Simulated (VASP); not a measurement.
# LiSiC (Cmcm) in VASP: further runs

LiSiC is run at these levels: PBE; tasks: single point, relaxation of cell and atoms.

All numbers are computed with VASP 6.6.1; they aren't measurements. Logs are shortened: lines on timing, memory, paths and dates and some standing lists are left out, and cuts for length are marked.

## 1. The cell of the first run

Symmetry: Cmcm, No. 63, orthorhombic system. Conventional cell: a = 3.530 Å, b = 9.139 Å, c = 5.048 Å, α = 90.00°, β = 90.00°, γ = 90.00°. Li (site symmetry m2m) has 5 C at 2.58 to 2.69 Å and 6 Si at 2.81 to 3.06 Å and 6 Li at 3.24 to 3.53 Å within 3.6 Å. Si (site symmetry 2/m) has 4 C at 2.35 Å and 2 Si at 2.52 Å and 6 Li at 2.81 to 3.06 Å within 3.1 Å. Within 3.2 Å of C (site symmetry m2m) lie 4 Si at 2.35 Å and 5 Li at 2.58 to 2.69 Å and 2 C at 3.11 Å.

The cell was built from a structure type or drawn by symmetry, and may not be a known phase.

## 2. Single point, PBE

INCAR

```
PREC = Accurate ; ENCUT = 520
EDIFF = 1E-6 ; ISMEAR = 0
SIGMA = 0.1 ; LREAL = F
LASPH = T ; NELM = 100
ALGO = Fast ; ISIF = 2
LWAVE = F ; LCHARG = T
GGA = PE ; LELF = T
LVHAR = T ; NBANDS = 20
```

KPOINTS

```
Automatic mesh
0
Gamma
  6 6 4
```

POSCAR

```
LiSiC
1.0
    1.7647918700     -4.5693697700      0.0000000000
    1.7647918700      4.5693697700      0.0000000000
    0.0000000000      0.0000000000      5.0476901300
Li Si C
2 2 2
Direct
    0.6946472700      0.3053527300      0.7500000000
    0.3053527300      0.6946472700      0.2500000000
    0.0000000000      0.0000000000      0.5000000000
    0.0000000000      0.0000000000      0.0000000000
    0.4004081500      0.5995918500      0.7500000000
    0.5995918500      0.4004081500      0.2500000000
```

Potentials or basis: VASP PAW PBE potentials, release 64 (Li_sv, Si, C).

Launch:

```
$ cat potpaw_PBE.64/Li_sv/POTCAR potpaw_PBE.64/Si/POTCAR potpaw_PBE.64/C/POTCAR > POTCAR
$ mpirun -np 1 vasp_std > vasp.out
```

OUTCAR:

```text
PREC = Accurate
   ENCUT = 520
   EDIFF = 1E-6
   ISMEAR = 0
   LREAL = F
   LASPH = T
   NELM = 100
   ISIF = 2
   GGA = PE

 ion  position               nearest neighbor table
   1  0.695  0.305  0.750-   3 2.81   4 2.81   3 2.81   4 2.81
   2  0.305  0.695  0.250-   3 2.81   4 2.81   3 2.81   4 2.81
   3  0.000  0.000  0.500-   6 2.35   5 2.35   6 2.35   5 2.35   4 2.52   4 2.52   1 2.81   2 2.81
                             2 2.81   1 2.81
   4  0.000  0.000  0.000-   6 2.35   5 2.35   6 2.35   5 2.35   3 2.52   3 2.52   1 2.81   2 2.81
                             2 2.81   1 2.81
   5  0.400  0.600  0.750-   3 2.35   4 2.35   3 2.35   4 2.35
   6  0.600  0.400  0.250-   3 2.35   4 2.35   3 2.35   4 2.35

  LATTYP: Found a base centered orthorhombic cell.
 ALAT       =     3.5295837400
 B/A-ratio  =     2.5891833749
 C/A-ratio  =     1.4301091862

  Lattice vectors:

 A1 = (   1.7647918700,  -4.5693697700,   0.0000000000)
 A2 = (   1.7647918700,   4.5693697700,   0.0000000000)
 A3 = (   0.0000000000,   0.0000000000,   5.0476901300)

Analysis of symmetry for initial positions (statically):
=====================================================================
 Subroutine PRICEL returns:
 Original cell was already a primitive cell.

 Routine SETGRP: Setting up the symmetry group for a
 base centered orthorhombic supercell.

 Subroutine GETGRP returns: Found  8 space group operations
 (whereof  4 operations were pure point group operations)
 out of a pool of  8 trial point group operations.

The static configuration has the point symmetry C_2h.
 The point group associated with its full space group is D_2h.

Analysis of symmetry for dynamics (positions and initial velocities):
=====================================================================
 Subroutine PRICEL returns:
 Original cell was already a primitive cell.

 Routine SETGRP: Setting up the symmetry group for a
 base centered orthorhombic supercell.

 Subroutine GETGRP returns: Found  8 space group operations
 (whereof  4 operations were pure point group operations)
 out of a pool of  8 trial point group operations.

The dynamic configuration has the point symmetry C_2h.
 The point group associated with its full space group is D_2h.

 Subroutine INISYM returns: Found  8 space group operations
 (whereof  4 operations are pure point group operations),
 and found     1 'primitive' translations

----------------------------------------------------------------------------------------

                                     Primitive cell

  volume of cell :      81.4090

  direct lattice vectors                    reciprocal lattice vectors
     1.764791870 -4.569369770  0.000000000     0.283319528 -0.109424281  0.000000000
     1.764791870  4.569369770  0.000000000     0.283319528  0.109424281  0.000000000
     0.000000000  0.000000000  5.047690130     0.000000000  0.000000000  0.198110418

  length of vectors
     4.898329352  4.898329352  5.047690130     0.303716362  0.303716362  0.198110418

  position of ions in fractional coordinates (direct lattice)
     0.694647270  0.305352730  0.750000000
     0.305352730  0.694647270  0.250000000
     0.000000000  0.000000000  0.500000000
     0.000000000  0.000000000  0.000000000
     0.400408150  0.599591850  0.750000000
     0.599591850  0.400408150  0.250000000

  ion indices of the primitive-cell ions
   primitive index   ion index
                 1           1
                 2           2
                 3           3
                 4           4
                 5           5
                 6           6

----------------------------------------------------------------------------------------

 KPOINTS: Automatic mesh

Automatic generation of k-mesh.
 Grid dimensions read from file:
 generate k-points for:    6    6    4

 Generating k-lattice:

  Cartesian coordinates                     Fractional coordinates (reciprocal lattice)
     0.047219921 -0.018237380  0.000000000     0.166666667  0.000000000  0.000000000
     0.047219921  0.018237380  0.000000000     0.000000000  0.166666667  0.000000000
     0.000000000  0.000000000  0.049527604     0.000000000  0.000000000  0.250000000

  Length of vectors
     0.050619394  0.050619394  0.049527604

  Shift w.r.t. Gamma in fractional coordinates (k-lattice)
     0.000000000  0.000000000  0.000000000

 Subroutine IBZKPT returns following result:
 ===========================================

 Found     39 irreducible k-points:

 Following reciprocal coordinates:
            Coordinates               Weight
  0.000000  0.000000  0.000000      1.000000
  0.166667  0.000000  0.000000      4.000000
  0.333333  0.000000  0.000000      4.000000
  0.500000  0.000000  0.000000      2.000000
  0.166667  0.166667  0.000000      2.000000
  0.333333  0.166667  0.000000      4.000000
[... 16 lines left out ...]
  0.333333  0.333333  0.250000      4.000000
  0.500000  0.333333  0.250000      8.000000
 [... further k-points ...]
   k-points           NKPTS =     39   k-points in BZ     NKDIM =     39   number of bands    NBANDS=     20
   number of dos      NEDOS =    301   number of ions     NIONS =      6
   total plane-waves  NPLWV =  51840
   dimension x,y,z NGX =    36 NGY =   36 NGZ =   40
   dimension x,y,z NGXF=    72 NGYF=   72 NGZF=   80
   ions per type =               2   2   2
   NGX,Y,Z   is equivalent  to a cutoff of  12.22, 12.22, 13.17 a.u.
   NGXF,Y,Z  is equivalent  to a cutoff of  24.44, 24.44, 26.35 a.u.
 SYSTEM =  unknown system
   PREC   = accura    normal or accurate (medium, high low for compatibility)
   ISTART =      0    job   : 0-new  1-cont  2-samecut
   ICHARG =      2    charge: 1-file 2-atom 10-const
   ISPIN  =      1    spin polarized calculation?
   LNONCOLLINEAR =      F non collinear calculations
   LSORBIT =      F    spin-orbit coupling
   LASPH  =      T    aspherical Exc in radial PAW
   ENCUT  =  520.0 eV  38.22 Ry    6.18 a.u.   9.11  9.11  9.39*2*pi/ulx,y,z
   NELM   =    100;   NELMIN=  2; NELMDL= -5     # of ELM steps
   EDIFF  = 0.1E-05   stopping-criterion for ELM
   LREAL  =      F    real-space projection
   EDIFFG = 0.1E-04   stopping-criterion for IOM
   NSW    =      0    number of steps for IOM
   IBRION =     -1    ionic relax: 0-MD 1-quasi-New 2-CG
   NFREE  =      0    steps in history (QN), initial steepest desc. (CG)
   ISIF   =      2    stress and relaxation
   ISYM   =      2    0-nonsym 1-usesym 2-fastsym
   POTIM  = 0.5000    time-step for ionic-motion
   TEBEG  =    0.0;   TEEND  =   0.0 temperature during run
   PSTRESS=    0.0 pullay stress
   NELECT =      22.0000    total number of electrons
   NUPDOWN=      -1.0000    fix difference up-down
   EMIN   =  10.00;   EMAX   =-10.00  energy-range for DOS
   EFERMI =   0.00;   METHOD = LEGACY
   ISMEAR =     0;   SIGMA  =   0.10  broadening in eV -4-tet -1-fermi 0-gaus
   EFERMI_NEDOS =   21; number of points for ismear=-14 and -15
   IALGO  =     68    algorithm
   IMIX   =      4    mixing-type and parameters
     AMIX     =   0.40;   BMIX     =  1.00
     AMIX_MAG =   1.60;   BMIX_MAG =  1.00
  volume/ion in A,a.u.               =      13.57        91.56
  Fermi-wavevector in a.u.,A,eV,Ry     =   1.058420  2.000125 15.241980  1.120254
  Thomas-Fermi vector in A             =   2.193729
   LORBIT       =      0    0 simple, 1 ext, 2 COOP (PROOUT), +10 PAW based schemes
   GGA     = PE    functional components
   LHFCALC =     F    Hartree Fock is set to
   AEXX    =    0.0000 exact exchange contribution
   IVDW    =     0    specifies the selected vdW correction
   LEPSILON=     F    determine dielectric tensor
   LRPA    =     F    only Hartree local field effects (RPA)
 non-spin polarized calculation
 RMM-DIIS sequential band-by-band and
 Gauss-broadening in eV      SIGMA  =   0.10
  energy-cutoff  :      520.00
  volume of cell :       81.41
 maximum number of plane-waves:      2226
   NGX = 19   NGY = 19   NGZ = 19

 number of electron      22.0000017 magnetization

 Free energy of the ion-electron system (eV)
  ---------------------------------------------------
  ext. energy  EPLUGINS =         0.00000000
  ---------------------------------------------------
  free energy    TOTEN  =       -27.68611890 eV

  energy without entropy =      -27.67164409  energy(sigma->0) =      -27.67888150

 E-fermi :   4.6049     XC(G=0):  -9.6532

 val. band max:        4.6004245506   @ k =   0.5000   0.1667   0.0000
 cond. band min:       4.6298110035   @ k =   0.3333   0.1667   0.2500
 fundamental gap:      0.0293864528
 Fermi energy:         4.6048614288

 k-point     1 :       0.0000    0.0000    0.0000
  band No.  band energies     occupation
      1     -41.3288      2.00000
      2     -41.3224      2.00000
      3      -8.3227      2.00000
      4      -5.2161      2.00000
      5      -2.0051      2.00000
      6       0.3903      2.00000
[... 12 lines left out ...]
     19      10.5197      0.00000
     20      10.6644      0.00000

 k-point     2 :       0.1667    0.0000    0.0000
  band No.  band energies     occupation
      1     -41.3280      2.00000
      2     -41.3226      2.00000
      3      -8.0248      2.00000
      4      -5.0170      2.00000
      5      -1.6738      2.00000
      6      -1.2167      2.00000
[... 12 lines left out ...]
     19      10.3935      0.00000
     20      11.3098      0.00000

 k-point     3 :       0.3333    0.0000    0.0000
  band No.  band energies     occupation
      1     -41.3263      2.00000
      2     -41.3231      2.00000
      3      -7.1437      2.00000
      4      -4.5035      2.00000
      5      -3.5605      2.00000
      6      -0.6940      2.00000
[... 12 lines left out ...]
     19      11.2056      0.00000
     20      12.1539      0.00000

 k-point     4 :       0.5000    0.0000    0.0000
  band No.  band energies     occupation
      1     -41.3244      2.00000
      2     -41.3243      2.00000
      3      -5.9975      2.00000
      4      -5.2638      2.00000
      5      -4.0833      2.00000
      6      -1.0196      2.00000
[... 12 lines left out ...]
     19      12.4058      0.00000
     20      12.7041      0.00000

 k-point     5 :       0.1667    0.1667    0.0000
  band No.  band energies     occupation
      1     -41.3263      2.00000
      2     -41.3231      2.00000
      3      -7.1909      2.00000
      4      -4.4579      2.00000
      5      -3.4944      2.00000
      6      -0.7769      2.00000
[... 12 lines left out ...]
     19      11.2244      0.00000
     20      12.5260      0.00000

 k-point     6 :       0.3333    0.1667    0.0000
  band No.  band energies     occupation
      1     -41.3244      2.00000
      2     -41.3243      2.00000
      3      -6.0082      2.00000
      4      -5.2319      2.00000
      5      -4.1158      2.00000
      6      -1.0169      2.00000
[... 12 lines left out ...]
     19      11.9373      0.00000
     20      13.2580      0.00000

 k-point     7 :       0.5000    0.1667    0.0000
  band No.  band energies     occupation
      1     -41.3262      2.00000
      2     -41.3231      2.00000
      3      -7.0410      2.00000
      4      -4.5973      2.00000
      5      -3.7065      2.00000
      6      -0.5063      2.00000
[... 12 lines left out ...]
     19      12.0242      0.00000
     20      12.1906      0.00000
[... 277 lines left out ...]
 k-point    20 :       0.5000    0.1667    0.2500
  band No.  band energies     occupation
      1     -41.3258      2.00000
      2     -41.3236      2.00000
      3      -6.7730      2.00000
      4      -5.0814      2.00000
      5      -3.4521      2.00000
      6      -1.6493      2.00000
[... 12 lines left out ...]
     19      11.4182      0.00000
     20      12.3394      0.00000

 k-point    21 :      -0.3333    0.1667    0.2500
  band No.  band energies     occupation
      1     -41.3272      2.00000
      2     -41.3234      2.00000
      3      -7.6634      2.00000
      4      -5.7591      2.00000
      5      -1.5689      2.00000
      6      -1.2732      2.00000
[... 12 lines left out ...]
     19      11.3968      0.00000
     20      11.6289      0.00000

 k-point    22 :      -0.1667    0.1667    0.2500
  band No.  band energies     occupation
      1     -41.3278      2.00000
      2     -41.3234      2.00000
      3      -7.9928      2.00000
      4      -6.0055      2.00000
      5      -1.6030      2.00000
      6      -0.0913      2.00000
[... 12 lines left out ...]
     19      10.8743      0.00000
     20      12.0553      0.00000

 k-point    23 :       0.3333    0.3333    0.2500
  band No.  band energies     occupation
      1     -41.3257      2.00000
      2     -41.3236      2.00000
      3      -6.7192      2.00000
      4      -5.0860      2.00000
      5      -3.5288      2.00000
      6      -1.7125      2.00000
[... 12 lines left out ...]
     19      11.7886      0.00000
     20      12.0309      0.00000

 k-point    24 :       0.5000    0.3333    0.2500
  band No.  band energies     occupation
      1     -41.3271      2.00000
      2     -41.3234      2.00000
      3      -7.5800      2.00000
      4      -5.7693      2.00000
      5      -1.7723      2.00000
      6      -1.4955      2.00000
[... 12 lines left out ...]
     19      11.4834      0.00000
     20      11.6363      0.00000

 [... further k-points ...]
[... 5 lines left out ...]
  --------------------------------------------------------------------------------------
  -------------------------------------------------------------------------------------
  Total      -17.3894173     -3.6468098     -5.6640853      0.0000000      0.0000000      0.0000000
  in kB     -342.2339833    -71.7713662   -111.4725379      0.0000000      0.0000000      0.0000000
  external PRESSURE =    -175.1592958 kB  Pullay stress =       0.0000000 kB

 VOLUME and BASIS-vectors are now :
 -----------------------------------------------------------------------------
  energy-cutoff  :      520.00
  volume of cell :       81.41
      direct lattice vectors                 reciprocal lattice vectors
     1.764791870 -4.569369770  0.000000000     0.283319528 -0.109424281  0.000000000
     1.764791870  4.569369770  0.000000000     0.283319528  0.109424281  0.000000000
     0.000000000  0.000000000  5.047690130     0.000000000  0.000000000  0.198110418

 POSITION                                       TOTAL-FORCE (eV/Angst)
 -----------------------------------------------------------------------------------
      1.76479     -1.77883      3.78577         0.000000     -0.280233      0.000000
      1.76479      1.77883      1.26192         0.000000      0.280233      0.000000
      0.00000      0.00000      2.52385         0.000000      0.000000     -0.000000
      0.00000      0.00000      0.00000        -0.000000      0.000000     -0.000000
      1.76479      0.91014      3.78577         0.000000     -0.885112     -0.000000
      1.76479     -0.91014      1.26192         0.000000      0.885112     -0.000000
 -----------------------------------------------------------------------------------
    total drift:                                0.000000     -0.000000      0.000000

  FREE ENERGIE OF THE ION-ELECTRON SYSTEM (eV)
  ---------------------------------------------------
  free  energy   TOTEN  =       -27.6861189040 eV

  energy  without entropy=      -27.6716440887  energy(sigma->0) =      -27.67888150
```

It took 85 s on 1 thread of Intel Xeon 6975P-C (Granite Rapids), shared host; peak memory 0.24 GiB.

Results:

```yaml
Free_energy: -27.6861 eV
Largest_force: 0.885 eV/Å
Band_gap_on_the_k_mesh: zero (bands 11 and 12 overlap by 1.91 eV)
```

Forces on the atoms (eV/Å):
```
Li   0.000 -0.280  0.000
Li   0.000  0.280  0.000
Si   0.000  0.000  0.000
Si   0.000  0.000  0.000
C    0.000 -0.885  0.000
C    0.000  0.885  0.000
```

Caveat: the cutoff is under 1.25 times the usual one of these potentials, so pressure, stress and relaxed cells hold a basis-set (Pulay) error.

(Continued in part 2 of 2.)
